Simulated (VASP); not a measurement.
# BiS (Fm-3m) in VASP: a series of runs, part 2 of 2

VASP 6.6.1.

### 3 Relaxation of cell and atoms, PBE

INCAR reads:

```
SYSTEM = BiS
PREC = Accurate ; ENCUT = 600
EDIFF = 1E-6 ; ISMEAR = 0
SIGMA = 0.1 ; LREAL = .FALSE.
LASPH = .TRUE. ; NELM = 100
ALGO = Normal ; ISIF = 3
LWAVE = .FALSE. ; LCHARG = .FALSE.
GGA = PE ; IBRION = 2
NSW = 80 ; EDIFFG = -0.01
```

KPOINTS reads:

```
Automatic mesh
0
G
  12 12 12
  0 0 0
```

POSCAR reads:

```
BiS
1.0
    0.0000000000      2.9757633442      2.9757633442
    2.9757633442      0.0000000000      2.9757633442
    2.9757633442      2.9757633442      0.0000000000
Bi S
1 1
Direct
    0.5000000000      0.5000000000      0.5000000000
    0.0000000000      0.0000000000      0.0000000000
```

Potentials or basis: VASP PAW PBE potentials, release 64 (Bi_d, S).

The run is started by

```bash
cat potpaw_PBE.64/Bi_d/POTCAR potpaw_PBE.64/S/POTCAR > POTCAR
mpirun -np 1 vasp_std > vasp.out
```

OUTCAR:

```text
SYSTEM = BiS
   PREC = Accurate
   ENCUT = 600
   EDIFF = 1E-6
   ISMEAR = 0
   LREAL = .FALSE.
   LASPH = .TRUE.
   NELM = 100
   ISIF = 3
   GGA = PE
   IBRION = 2
   NSW = 80
   EDIFFG = -0.01

 ion  position               nearest neighbor table
   1  0.500  0.500  0.500-   2 2.98   2 2.98   2 2.98   2 2.98   2 2.98   2 2.98
   2  0.000  0.000  0.000-   1 2.98   1 2.98   1 2.98   1 2.98   1 2.98   1 2.98

  LATTYP: Found a face centered cubic cell.
 ALAT       =     5.9515266884

  Lattice vectors:

 A1 = (   0.0000000000,   2.9757633442,   2.9757633442)
 A2 = (   2.9757633442,   0.0000000000,   2.9757633442)
 A3 = (   2.9757633442,   2.9757633442,   0.0000000000)

Analysis of symmetry for initial positions (statically):
=====================================================================
 Subroutine PRICEL returns:
 Original cell was already a primitive cell.

 Routine SETGRP: Setting up the symmetry group for a
 face centered cubic supercell.

 Subroutine GETGRP returns: Found 48 space group operations
 (whereof 48 operations were pure point group operations)
 out of a pool of 48 trial point group operations.

The static configuration has the point symmetry O_h .

Analysis of symmetry for dynamics (positions and initial velocities):
=====================================================================
 Subroutine PRICEL returns:
 Original cell was already a primitive cell.

 Routine SETGRP: Setting up the symmetry group for a
 face centered cubic supercell.

 Subroutine GETGRP returns: Found 48 space group operations
 (whereof 48 operations were pure point group operations)
 out of a pool of 48 trial point group operations.

The dynamic configuration has the point symmetry O_h .

 Subroutine INISYM returns: Found 48 space group operations
 (whereof 48 operations are pure point group operations),
 and found     1 'primitive' translations

----------------------------------------------------------------------------------------

                                     Primitive cell

  volume of cell :      52.7018

  direct lattice vectors                    reciprocal lattice vectors
     0.000000000  2.975763344  2.975763344    -0.168024114  0.168024114  0.168024114
     2.975763344  0.000000000  2.975763344     0.168024114 -0.168024114  0.168024114
     2.975763344  2.975763344  0.000000000     0.168024114  0.168024114 -0.168024114

  length of vectors
     4.208364880  4.208364880  4.208364880     0.291026303  0.291026303  0.291026303

  position of ions in fractional coordinates (direct lattice)
     0.500000000  0.500000000  0.500000000
     0.000000000  0.000000000  0.000000000

  ion indices of the primitive-cell ions
   primitive index   ion index
                 1           1
                 2           2
[... 104 lines left out ...]
 non-spin polarized calculation
 Gauss-broadening in eV      SIGMA  =   0.10
  energy-cutoff  :      600.00
  volume of cell :       52.70
 maximum number of plane-waves:      1807
 NGX is ok and might be reduce to    36
   NGX = 17   NGY = 17   NGZ = 17

--------------------------------------- Ionic step        1  -------------------------------------------

 number of electron      20.9999998 magnetization

 Free energy of the ion-electron system (eV)
  ---------------------------------------------------
  ext. energy  EPLUGINS =         0.00000000
  ---------------------------------------------------
  free energy    TOTEN  =        -8.14913405 eV

  energy without entropy =       -8.14192699  energy(sigma->0) =       -8.14553052

------------------------ aborting loop because EDIFF is reached ----------------------------------------

  FORCE on cell =-STRESS in cart. coord.  units (eV):
  Direction    XX          YY          ZZ          XY          YZ          ZX
  --------------------------------------------------------------------------------------
  -------------------------------------------------------------------------------------
  Total       -0.0212659     -0.0212659     -0.0212659     -0.0000000     -0.0000000      0.0000000
  in kB       -0.6465020     -0.6465020     -0.6465020     -0.0000000     -0.0000000      0.0000000
  external PRESSURE =      -0.6465020 kB  Pullay stress =       0.0000000 kB

 VOLUME and BASIS-vectors are now :
 -----------------------------------------------------------------------------
  energy-cutoff  :      600.00
  volume of cell :       52.70
      direct lattice vectors                 reciprocal lattice vectors
     0.000000000  2.975763344  2.975763344    -0.168024114  0.168024114  0.168024114
     2.975763344  0.000000000  2.975763344     0.168024114 -0.168024114  0.168024114
     2.975763344  2.975763344  0.000000000     0.168024114  0.168024114 -0.168024114

 POSITION                                       TOTAL-FORCE (eV/Angst)
 -----------------------------------------------------------------------------------
      2.97576      2.97576      2.97576        -0.000000     -0.000000      0.000000
      0.00000      0.00000      0.00000         0.000000      0.000000     -0.000000
 -----------------------------------------------------------------------------------
    total drift:                                0.000000      0.000000      0.000000

  FREE ENERGIE OF THE ION-ELECTRON SYSTEM (eV)
  ---------------------------------------------------
  free  energy   TOTEN  =        -8.1491340506 eV

  energy  without entropy=       -8.1419269902  energy(sigma->0) =       -8.14553052

--------------------------------------- Ionic step        2  -------------------------------------------

 number of electron      20.9999998 magnetization

 Free energy of the ion-electron system (eV)
  ---------------------------------------------------
  ext. energy  EPLUGINS =         0.00000000
  ---------------------------------------------------
  free energy    TOTEN  =        -8.14913843 eV

  energy without entropy =       -8.14194930  energy(sigma->0) =       -8.14554386

 E-fermi :   7.0331     XC(G=0):  -9.8768

 val. band max:        6.9816831549   @ k =   0.2500   0.0833   0.0000
 cond. band min:       7.0402116982   @ k =   0.2500   0.1667   0.0833
 fundamental gap:      0.0585285433
 Fermi energy:         7.0331128856

 k-point     1 :       0.0000    0.0000    0.0000
  band No.  band energies     occupation
      1     -16.5901      2.00000
      2     -16.5901      2.00000
      3     -16.5901      2.00000
      4     -16.5799      2.00000
      5     -16.5799      2.00000
      6      -8.0837      2.00000
      7      -1.8540      2.00000
      8       3.6072      2.00000
      9       3.6072      2.00000
     10       3.6072      2.00000
     11       9.7065      0.00000
     12       9.7065      0.00000
     13       9.7065      0.00000
     14      12.3377      0.00000
[... 377 lines left out ...]
      1     -16.5950      2.00000
      2     -16.5870      2.00000
      3     -16.5830      2.00000
      4     -16.5719      2.00000
      5     -16.5689      2.00000
      6      -6.3582      2.00000
      7      -4.4924      2.00000
      8       2.4396      2.00000
      9       3.6417      2.00000
     10       4.1063      2.00000
     11       6.7093      2.00000
     12       7.3675      0.00000
     13       8.7242      0.00000
     14      13.6893      0.00000

 [... further k-points ...]
[... 5 lines left out ...]
  --------------------------------------------------------------------------------------
  -------------------------------------------------------------------------------------
  Total        0.0131994      0.0131994      0.0131994      0.0000000     -0.0000000      0.0000000
  in kB        0.4018919      0.4018919      0.4018919      0.0000000     -0.0000000      0.0000000
  external PRESSURE =       0.4018919 kB  Pullay stress =       0.0000000 kB

 VOLUME and BASIS-vectors are now :
 -----------------------------------------------------------------------------
  energy-cutoff  :      600.00
  volume of cell :       52.62
      direct lattice vectors                 reciprocal lattice vectors
    -0.000000000  2.974236889  2.974236889    -0.168110349  0.168110349  0.168110349
     2.974236889 -0.000000000  2.974236889     0.168110349 -0.168110349  0.168110349
     2.974236889  2.974236889  0.000000000     0.168110349  0.168110349 -0.168110349

 POSITION                                       TOTAL-FORCE (eV/Angst)
 -----------------------------------------------------------------------------------
      2.97424      2.97424      2.97424         0.000000     -0.000000      0.000000
      2.97424      2.97424      5.94847        -0.000000      0.000000     -0.000000
 -----------------------------------------------------------------------------------
    total drift:                                0.000000      0.000000      0.000000

  FREE ENERGIE OF THE ION-ELECTRON SYSTEM (eV)
  ---------------------------------------------------
  free  energy   TOTEN  =        -8.1491384260 eV

  energy  without entropy=       -8.1419492987  energy(sigma->0) =       -8.14554386

 reached required accuracy - stopping structural energy minimisation
```

Wall time 2.1 min (1 thread of Intel Xeon 8259CL, shared host); peak memory 0.25 GiB.

What came out:

```
Free energy                            : -8.1491 eV
Relaxed volume                         : 26.31 Å³/atom
Relaxed cell                           : a = 4.206 Å, b = 4.206 Å, c = 4.206 Å, α = 60.00°, β = 60.00°, γ = 60.00°
Space group after relaxing (to 0.05 Å) : Fm-3m (No. 225)
Energy gained by relaxing              : 0.0 meV/atom
Ionic steps                            : 2
Pressure after relaxing                : 0.0 GPa
```

Final structure:
```cif
data_structure
_symmetry_space_group_name_H-M 'P 1'
_symmetry_Int_Tables_number 1
_cell_length_a 4.2062
_cell_length_b 4.2062
_cell_length_c 4.2062
_cell_angle_alpha 60.000
_cell_angle_beta 60.000
_cell_angle_gamma 60.000
_cell_volume 52.62
loop_
_atom_site_label
_atom_site_type_symbol
_atom_site_fract_x
_atom_site_fract_y
_atom_site_fract_z
_atom_site_occupancy
Bi1 Bi 0.50000 0.50000 0.50000 1
S1 S 0.00000 0.00000 0.00000 1
```

Caveat: spin-orbit coupling is left out, which moves the levels of the heavy elements.
